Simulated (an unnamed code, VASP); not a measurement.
**CO2 in VASP and in the unnamed code**

Contents of INCAR:

```
PREC     = Accurate       # precision mode
ENCUT    = 600            # plane-wave cutoff, eV
EDIFF    = 1E-7           # SCF threshold, eV
ISMEAR   = 0              # smearing method
SIGMA    = 0.1            # smearing width, eV
LREAL    = False          # projectors in reciprocal space
LASPH    = True           # aspherical terms in the spheres
NELM     = 150            # most SCF steps
ALGO     = Normal         # electronic algorithm
ISIF     = 3              # what is computed and relaxed
LWAVE    = False          # write WAVECAR
LCHARG   = False          # write CHGCAR
ISPIN    = 2              # spin polarisation
MAGMOM   = -0.26 -0.26 1.21 1.21 1.21 1.21 # initial moments
LORBIT   = 11             # projections on sites
GGA      = PE             # functional
IBRION   = 2              # ionic algorithm
NSW      = 90             # ionic steps
EDIFFG   = -0.04          # ionic threshold
```

The input KPOINTS:

```
regular mesh
0
Gamma
  6 6 4
```

Contents of POSCAR:

```
CO2
1.0
    3.7327807581      0.0000000000      0.0000000000
    0.0000000000      3.7327807581      0.0000000000
    0.0000000000      0.0000000000      5.3737676885
C O
2 4
Direct
    0.0000000000      0.0000000000      0.0000000000
    0.5000000000      0.5000000000      0.5000000000
    0.0000000000      0.5000000000      0.2030000000
    0.0000000000      0.5000000000      0.7030000000
    0.5000000000      0.0000000000      0.2970000000
    0.5000000000      0.0000000000      0.7970000000
```

Input for the unnamed code:

```yaml
crystal:
  lattice:
    - [3.7327807581, 0.0, 0.0]
    - [0.0, 3.7327807581, 0.0]
    - [0.0, 0.0, 5.3737676885]
  atoms:
    - { symbol: C, position: [0.0, 0.0, 0.0], spin: -0.26 }
    - { symbol: C, position: [0.5, 0.5, 0.5], spin: -0.26 }
    - { symbol: O, position: [0.0, 0.5, 0.203], spin: 1.21 }
    - { symbol: O, position: [0.0, 0.5, 0.703], spin: 1.21 }
    - { symbol: O, position: [0.5, 0.0, 0.297], spin: 1.21 }
    - { symbol: O, position: [0.5, 0.0, 0.797], spin: 1.21 }
basis:
  ecutwfc: 420
kpoints:
  mp_grid: { grid: [6, 6, 4] }
hamiltonian:
  xc: pbe
scf:
  occupations: { method: gaussian, width: 0.1 }
  lower_state_search: "off"
output:
  forces: true
  stress: true
  eigenvalues: true
  populations: true
magnetization:
  spin_polarized: true
relax:
  adjacent_minimum: "off"
  f_tol: 0.04
  max_steps: 70
  cell: { stress_tol: 0.4 }
```

Alike in both runs: task relaxation of cell and atoms; functional PBE; k mesh 6 × 6 × 4; occupations gaussian, width 0.1 eV; collinear spin.

|  | VASP | unnamed code |
| --- | --- | --- |
| version | VASP 6.6.1 | unnamed code |
| potentials or method | VASP PAW PBE potentials, release 64 (C, O), cutoff 600 eV | scalar-relativistic, plane waves, PAW |
| valence electrons in the cell | 32 | 32 |

```csv
,VASP,unnamed code,unnamed code less VASP
"gap on the k mesh at the Fermi level, each at its own relaxed structure (eV)",3.76,3.93,+0.172
net moment per atom (μB),0.00,0.00,0.000
relaxed volume (Å³/atom),6.95,9.14,+2.194
relaxed cell length with the largest relative difference (Å),7.532,10.065,+2.5331
```

One of these differences is far larger than is usual between the two programs; its cause wasn't traced. The unnamed code's warnings: seeded moment not kept.

Noted on VASP's run: the volume moved by over 15 %.

How long it took:

- unnamed code: 222 s of wall time on 1 thread of an Intel Xeon Platinum 8488C (Sapphire Rapids), started by `dft run input.yaml --threads 1 --pin off --max-ram 2560MiB --backend cpu --events-out ev --progress --plain --runs-dir out`.

Each time is that of a single run on a host shared with other jobs, which can slow it. The unnamed code's time covers its whole relaxation, of 38 steps. The unnamed code was a development build.
